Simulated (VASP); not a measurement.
Here is a VASP 6.6.1 calculation.

INCAR

```
PREC = Accurate
ENCUT = 400
EDIFF = 1E-6
ISMEAR = 0
SIGMA = 0.04
LREAL = F
LASPH = T
NELM = 120
ALGO = Normal
ISIF = 2
LWAVE = F
LCHARG = F
LDIPOL = T
IDIPOL = 3
DIPOL = 0.5 0.5 0.618
GGA = PS
NBANDS = 30
GGA_COMPAT = F
NELMDL = -8
```

Contents of KPOINTS:

```
regular mesh
0
Gamma
  6 6 1
```

POSCAR

```
P
1.0
   -3.2320791009      4.5053223831      0.0000000000
   -3.2320791009     -4.5053223831      0.0000000000
    0.0000000000      0.0000000000     23.7257144970
P
8
Direct
    0.5437527219      0.4562472781      0.5726049701
    0.0437527219      0.9562472781      0.5726049701
    0.4562472781      0.0437527219      0.5726049701
    0.9562472781      0.5437527219      0.5726049701
    0.5432614641      0.9567385359      0.6628880491
    0.0432614641      0.4567385359      0.6628880491
    0.9567385359      0.0432614641      0.6628880491
    0.4567385359      0.5432614641      0.6628880491
```

Potentials or basis: VASP PAW PBE potentials, release 64 (P).

The run is started by

```console
$ cat potpaw_PBE.64/P/POTCAR > POTCAR
$ mpirun -np 1 vasp_std > vasp.out
```

Estimate the largest force.

0.467 eV/Å.

What does it give for the band gap on the k mesh?

0.46 eV.

Forces in eV/Å, atoms in the order of the input:
```
P    0.000 -0.382  0.268
P    0.000 -0.382  0.268
P    0.000  0.382  0.268
P    0.000  0.382  0.268
P    0.000 -0.263 -0.268
P    0.000 -0.263 -0.268
P    0.000  0.263 -0.268
P    0.000  0.263 -0.268
```

Caveat: the PAW data sets were made with another functional, which shifts forces and pressure a little.

The PBEsol single point behind this (8 atoms in its input) took 4.6 min (wall time) on one MPI rank of Intel Xeon 8481C. The host was shared with other jobs.
